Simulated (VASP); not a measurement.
A run of VASP 6.6.1 is set up as follows.

INCAR

```
  PREC = Accurate
  ENCUT = 520
  EDIFF = 1E-6
  ISMEAR = 0
  SIGMA = 0.1
  LREAL = False
  LASPH = True
  NELM = 60
  ALGO = Normal
  ISIF = 2
  LWAVE = False
  LCHARG = False
  LDIPOL = True
  IDIPOL = 3
  DIPOL = 0.5 0.5 0.500
  GGA = PE
  IVDW = 12
  IBRION = 2
  NSW = 90
  EDIFFG = -0.03
  KPAR = 2
```

File KPOINTS:

```
Automatic mesh
0
Gamma
  4 4 1
```

The input POSCAR:

```
Ti
1.0
    5.7102790035      0.0000000000      0.0000000000
   -2.8551395017      4.9452466797      0.0000000000
    0.0000000000      0.0000000000     20.6624232825
Ti
12
Selective dynamics
Direct
    0.3333333333      0.1666666667      0.3871762712  F F F
    0.3333333333      0.6666666667      0.3871762712  F F F
    0.8333333333      0.1666666667      0.3871762712  F F F
    0.8333333333      0.6666666667      0.3871762712  F F F
    0.6666666667      0.3333333333      0.5000000000  T T T
    0.6666666667      0.8333333333      0.5000000000  T T T
    0.1666666667      0.3333333333      0.5000000000  T T T
    0.1666666667      0.8333333333      0.5000000000  T T T
    0.0000000000      0.5000000000      0.6128237288  T T T
    0.0000000000      0.0000000000      0.6128237288  T T T
    0.5000000000      0.5000000000      0.6128237288  T T T
    0.5000000000      0.0000000000      0.6128237288  T T T
```

Potentials or basis: VASP PAW PBE potentials, release 64 (Ti_sv).

Run with:

```bash
$ cat potpaw_PBE.64/Ti_sv/POTCAR > POTCAR
$ mpirun -np 2 vasp_std > vasp.out
```

Question: What does it give for the dispersion energy per atom?

Answer: -0.431 eV.

Question: Estimate the energy gained by relaxing.

Answer: 11.3 meV/atom.

Question: What does it give for the band gap on the k mesh?

Answer: Zero (bands 72 and 73 overlap by 0.75 eV).

Final structure:
```yaml
crystal:
  lattice:
    - [5.71028, 0.00000, 0.00000]
    - [-2.85514, 4.94525, 0.00000]
    - [0.00000, 0.00000, 20.66242]
  atoms:
    - { symbol: Ti, position: [0.33333, 0.16667, 0.38718] }
    - { symbol: Ti, position: [0.33333, 0.66667, 0.38718] }
    - { symbol: Ti, position: [0.83333, 0.16667, 0.38718] }
    - { symbol: Ti, position: [0.83333, 0.66667, 0.38718] }
    - { symbol: Ti, position: [0.66667, 0.33333, 0.49564] }
    - { symbol: Ti, position: [0.66667, 0.83333, 0.49564] }
    - { symbol: Ti, position: [0.16667, 0.33333, 0.49564] }
    - { symbol: Ti, position: [0.16667, 0.83333, 0.49564] }
    - { symbol: Ti, position: [0.00000, 0.50000, 0.60413] }
    - { symbol: Ti, position: [0.00000, 0.00000, 0.60413] }
    - { symbol: Ti, position: [0.50000, 0.50000, 0.60413] }
    - { symbol: Ti, position: [0.50000, 0.00000, 0.60413] }
```

Cost: the PBE+D3(BJ) relaxation behind this (12 atoms in its input) took 55 min of wall time on 2 MPI ranks of Intel Xeon Platinum 8259CL (Skylake/Cascade Lake). The host was shared, so the time is rough.
